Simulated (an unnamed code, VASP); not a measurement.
## ScBe in VASP and in the unnamed code

INCAR

```
PREC     = Accurate       # precision mode
ENCUT    = 600            # plane-wave cutoff, eV
EDIFF    = 1E-7           # SCF threshold, eV
ISMEAR   = 0              # smearing method
SIGMA    = 0.1            # smearing width, eV
LREAL    = F              # projectors in reciprocal space
LASPH    = T              # aspherical terms in the spheres
NELM     = 100            # most SCF steps
ALGO     = Normal         # electronic algorithm
ISIF     = 3              # what is computed and relaxed
LWAVE    = F              # write WAVECAR
LCHARG   = F              # write CHGCAR
GGA      = PE             # functional
IBRION   = 2              # ionic algorithm
NSW      = 90             # ionic steps
EDIFFG   = -0.04          # ionic threshold
```

File KPOINTS:

```
regular mesh
0
Gamma
  6 6 6
```

File POSCAR:

```
ScBe
1.0
    1.7143028470     -4.5232112280      0.0000000000
    1.7143028470      4.5232112280      0.0000000000
    0.0000000000      0.0000000000      3.4054394393
Sc Be
2 2
Direct
    0.8540000000      0.1460000000      0.7500000000
    0.1460000000      0.8540000000      0.2500000000
    0.5500000000      0.4500000000      0.7500000000
    0.4500000000      0.5500000000      0.2500000000
```

Input for the unnamed code:

```yaml
crystal:
  lattice:
    - [1.714302847, -4.523211228, 0.0]
    - [1.714302847, 4.523211228, 0.0]
    - [0.0, 0.0, 3.4054394393]
  atoms:
    - { symbol: Sc, position: [0.854, 0.146, 0.75] }
    - { symbol: Sc, position: [0.146, 0.854, 0.25] }
    - { symbol: Be, position: [0.55, 0.45, 0.75] }
    - { symbol: Be, position: [0.45, 0.55, 0.25] }
basis:
  ecutwfc: 420
kpoints:
  mp_grid: { grid: [6, 6, 6] }
hamiltonian:
  xc: pbe
scf:
  occupations: { method: gaussian, width: 0.1 }
  lower_state_search: "off"
output:
  forces: true
  stress: true
  eigenvalues: true
relax:
  adjacent_minimum: "off"
  f_tol: 0.04
  max_steps: 70
  cell: { stress_tol: 0.4 }
```

Alike in both runs: task relaxation of cell and atoms; functional PBE; k mesh 6 × 6 × 6; occupations gaussian, width 0.1 eV; no spin polarisation.

```csv
,VASP,unnamed code
version,VASP 6.6.1,unnamed code
potentials or method,"VASP PAW PBE potentials, release 64 (Sc_sv, Be)","scalar-relativistic, plane waves, PAW"
plane-wave cutoff (eV),600,420
valence electrons in the cell,26,26
```

|  | VASP | unnamed code | unnamed code less VASP |
| --- | --- | --- | --- |
| gap on the k mesh at the Fermi level, each at its own relaxed structure (eV) | none | none | - |
| relaxed volume (Å³/atom) | 16.57 | 16.59 | +0.015 |
| relaxed length of the cell vector where the two differ most in proportion (Å) | 5.400 | 5.416 | +0.0167 |

A gap of «none» marks a metal or a gap that the smearing closes.

Noted on VASP's run: the volume moved by over 15 %.

Run times:

|  | VASP | unnamed code |
| --- | --- | --- |
| wall time | not given | 42 s |
| run on | 1 core | 1 thread |
| processor | AMD EPYC 9R45 (Zen 5) | AMD EPYC 7R43 (Zen 3) |
| launch command | `mpirun -np 1 vasp_std > vasp.out` | `dft run input.yaml --threads 1 --pin off --max-ram 2560MiB --backend cpu --events-out ev --progress --plain --runs-dir out` |

Each run was timed once on a shared host, so it is rough. The unnamed code's time covers its whole relaxation, of 9 steps. The unnamed code was a development build.
